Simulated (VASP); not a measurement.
Crystal: BeS.

```xyz
2
Lattice="0.0221 2.4320 2.4320 2.4320 0.0221 2.4320 2.4320 2.4320 0.0221" Properties=species:S:1:pos:R:3 pbc="T T T"
Be    0.0023    0.0023    0.0023
S     1.2193    1.2193    1.2193
```

This cell differs from its parent crystal: epitaxial 111 strain -1.0%.

Base run:

- Program: VASP 6.6.1
- Functional: PBE
- Potentials or basis: VASP PAW PBE potentials, release 64 (Be, S)
- Cutoff: 520 eV
- k mesh: 6 × 6 × 6
- Occupations: gaussian, width 0.01 eV
- Spin: no spin polarisation

Its results: band gap on the k mesh 3.06 eV, indirect (least direct gap 5.46 eV); pressure 2.1 GPa.

**Question.** The run is repeated on the same cell with these changes: functional from PBE to r2SCAN; k mesh from 6 × 6 × 6 to 10 × 10 × 10. What comes out?

**Answer.** Band gap on the k mesh 3.52 eV, indirect (least direct gap 6.06 eV); pressure 2.0 GPa.

Several settings changed at once, so the effect can't be laid on one alone.

Caveats: the PAW data sets were made with another functional, which shifts forces and pressure a little (some runs).

A k mesh can miss the band edges.

Wall time of the runs with 2 atoms in the input: PBE single point, 10 s; r2SCAN single point, 1.7 min. They ran on one MPI rank of Intel Xeon 6975P-C. Launch command: `mpirun -np 1 vasp_std > vasp.out`. Each time covers all that its run computed. The hosts were shared, so the times are rough.
